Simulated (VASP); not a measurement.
Runs of VASP 6.6.1 on Ir. The structure is that of space group Fm-3m (No. 225), or close to it. The cells are those of the table. 

```csv
level,potentials or basis,cell,k mesh,cutoff (eV),smearing,grid for exact exchange (PRECFOCK),share of exact exchange,screening parameter,gap on the mesh (eV),pressure (GPa)
HSE06,"VASP PAW PBE potentials, release 64 (Ir_sv_GW)","a = 2.745 Å, angles 60.0°, 1 atom",8 × 8 × 8,420,fermi-dirac 0.05 eV,Normal,0.25,0.2079 1/Å,none,-16.1
r2SCANh,"VASP PAW PBE potentials, release 64 (Ir)","a = 2.709 Å, angles 60.0°, 1 atom",7 × 7 × 7,520,fermi-dirac 0.05 eV,Normal,0.1,-,none,1.1
PBE0,"VASP PAW PBE potentials, release 64 (Ir_sv_GW)","a = 2.745 Å, angles 60.0°, 1 atom",8 × 8 × 8,420,fermi-dirac 0.05 eV,Normal,0.25,-,none,-15.8
PBEsol+D4,"VASP PAW PBE potentials, release 64 (Ir)","a = 2.716, b = 2.665, c = 2.742 Å, angles 60.2, 58.8, 61.3°, 1 atom",9 × 9 × 9,500,fermi-dirac 0.01 eV,-,-,-,none,(a)
```

Alike in all rows: no spin polarisation.

Task: Fill in the values left out.

Result: (a) -4.8.

Caveats: some runs use coarse meshes; the PAW data sets were made with another functional, which shifts forces and pressure a little; spin-orbit coupling is left out, which moves the levels of the heavy elements; the cell stands under tension (at least some runs); the stress differs along the axes, from -17 to 6 GPa (at least some runs).

A k mesh can miss the band edges, and the runs leave out spin-orbit coupling on Ir.

A gap of «none» marks levels without a gap at the run's occupations.

The runs don't all hold the same shells in valence.

Wall time of the runs: PBEsol+D4 single point, 26 s; r2SCANh single point, 15 min; HSE06 single point, 17 min; PBE0 single point, 54 min. They ran on one MPI rank of various AMD EPYC and Intel Xeon processors. Launch command: `mpirun -np 1 vasp_std > vasp.out`. The times give a sense of scale, and aren't a controlled comparison. The hosts were shared with other jobs.
